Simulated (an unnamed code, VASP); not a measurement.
Pt: VASP beside the unnamed code

```
Pt
1.0
     2.74214    0.00000    0.00000
    -1.37107    2.37476    0.00000
     0.00000    0.00000    4.75997
Pt
2
Direct
  0.33333 0.66667 0.25000
  0.66667 0.33333 0.75000
```

Alike in both runs: task single point; functional HSE06; k mesh 6 × 6 × 4; occupations fermi-dirac, width 0.05 eV; no spin polarisation.

|  | VASP | unnamed code |
| --- | --- | --- |
| version | VASP 6.6.1 | unnamed code |
| potentials or method | VASP PAW PBE potentials, release 64 (Pt) | unnamed-code PAW |
| plane-wave cutoff (eV) | 520 | 420 |
| valence electrons in the cell | 20 | 36 |

|  | VASP | unnamed code | unnamed code less VASP |
| --- | --- | --- | --- |
| gap on the k mesh at the Fermi level (eV) | none | none | - |
| pressure (GPa) | -4.8 | -5.1 | -0.29 |
| traceless stress, the component that is largest in VASP (GPa) | -0.69 | -0.64 | +0.053 |

A gap of «none» marks a metal or a gap that the smearing closes. VASP's potentials hold 20 valence electrons a cell and the unnamed code's 36, so a difference there can come from the potentials and not from the codes.

The k mesh is coarse, so the values compare programs but aren't converged. Spin-orbit coupling is off throughout.

Time and hardware:

- unnamed code: 12 s of wall time on 1 NVIDIA H100 GPU, with 2 threads of an AMD EPYC 7R13 (Zen 3).

Each run was timed once on a shared host, so it is rough. A time includes anything else that the run computed. The unnamed code was a development build.
